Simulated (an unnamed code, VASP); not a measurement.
## Two plane-wave programs on TePt

File POSCAR:

```
TePt
1.0
    3.7821198268      0.0000000000      0.0000000000
   -1.8910599134      3.2754118502      0.0000000000
    0.0000000000      0.0000000000      5.0103200000
Te Pt
2 2
Direct
    0.3333333333      0.6666666667      0.2500000000
    0.6666666667      0.3333333333      0.7500000000
    0.0000000000      0.0000000000      0.0000000000
    0.0000000000      0.0000000000      0.5000000000
```

INCAR.step1

```
SYSTEM = TePt
  PREC = Accurate
  ENCUT = 550
  ISMEAR = 0
  SIGMA = 0.15
  LREAL = .False.
  LASPH = .True.
  NELM = 120
  NBANDS = 24
  GGA = PE
  ALGO = Normal
  EDIFF = 1E-5
  LWAVE = .True.
  LCHARG = .False.
  GGA_COMPAT = .False.
```

File INCAR.step2:

```
SYSTEM = TePt
  PREC = Accurate
  ENCUT = 550
  EDIFF = 1E-6
  ISMEAR = 0
  SIGMA = 0.15
  LREAL = .False.
  LASPH = .True.
  NELM = 120
  ALGO = Normal
  ISIF = 2
  LWAVE = .False.
  LCHARG = .False.
  METAGGA = R2SCAN
  LMIXTAU = .True.
  NBANDS = 24
  ISTART = 1
  GGA_COMPAT = .False.
```

KPOINTS

```
regular mesh
0
Gamma
  12 12 10
  0 0 0
```

Input for the unnamed code:

```yaml
crystal:
  lattice:
    - [3.7821198268, 0.0, 0.0]
    - [-1.8910599134, 3.2754118502, 0.0]
    - [0.0, 0.0, 5.01032]
  atoms:
    - { symbol: Te, position: [0.3333333333, 0.6666666667, 0.25] }
    - { symbol: Te, position: [0.6666666667, 0.3333333333, 0.75] }
    - { symbol: Pt, position: [0.0, 0.0, 0.0] }
    - { symbol: Pt, position: [0.0, 0.0, 0.5] }
basis:
  ecutwfc: 500
kpoints:
  mp_grid: { grid: [12, 12, 10] }
hamiltonian:
  xc: r2scan
scf:
  occupations: { method: gaussian, width: 0.15 }
output:
  forces: true
  stress: true
  eigenvalues: true
```

Change from the starting cell: strain -0.080 along x and y, -0.080 along z, atoms carried along.

Alike in both runs: task single point; functional r2SCAN; k mesh 12 × 12 × 10; occupations gaussian, width 0.15 eV; no spin polarisation.

|  | VASP | unnamed code |
| --- | --- | --- |
| version | VASP 6.6.1 | unnamed code |
| potentials or method | VASP PAW PBE potentials, release 64 (Te, Pt) | scalar-relativistic, plane waves, PAW |
| plane-wave cutoff (eV) | 550 | 500 |
| valence electrons in the cell | 32 | 68 |

|  | VASP | unnamed code | unnamed code less VASP |
| --- | --- | --- | --- |
| gap on the k mesh at the Fermi level (eV) | none | none | - |
| pressure (GPa) | 105.5 | 104.7 | -0.79 |
| traceless stress, the component that is largest in VASP (GPa) | 5.14 | 4.71 | -0.429 |

VASP's potentials were made for PBE, not for r2SCAN. A gap of «none» marks a metal or a gap that the smearing closes. Both programs put the cell under a high pressure, so it lies far from rest at this level. VASP's potentials hold 32 valence electrons a cell and the unnamed code's 68, so a difference there can come from the potentials and not from the codes.

Neither program's run includes spin-orbit coupling. Noted on VASP's run: the cell as given lies far from equilibrium.

Run times:

|  | unnamed code | VASP |
| --- | --- | --- |
| wall time | 31 s | not given |
| run on | 1 thread | 1 core |
| processor | Arm Neoverse V2 | virtual AMD Turin |
| launch command | `dft run input.yaml --threads 1 --pin off --max-ram 2560MiB --backend cpu --events-out ev --progress --plain --runs-dir out` | `mpirun -np 1 vasp_std > vasp.out` |

Each run was timed once on a host shared with other jobs, which can slow it. A time includes anything else that the run computed. The unnamed code was a development build.
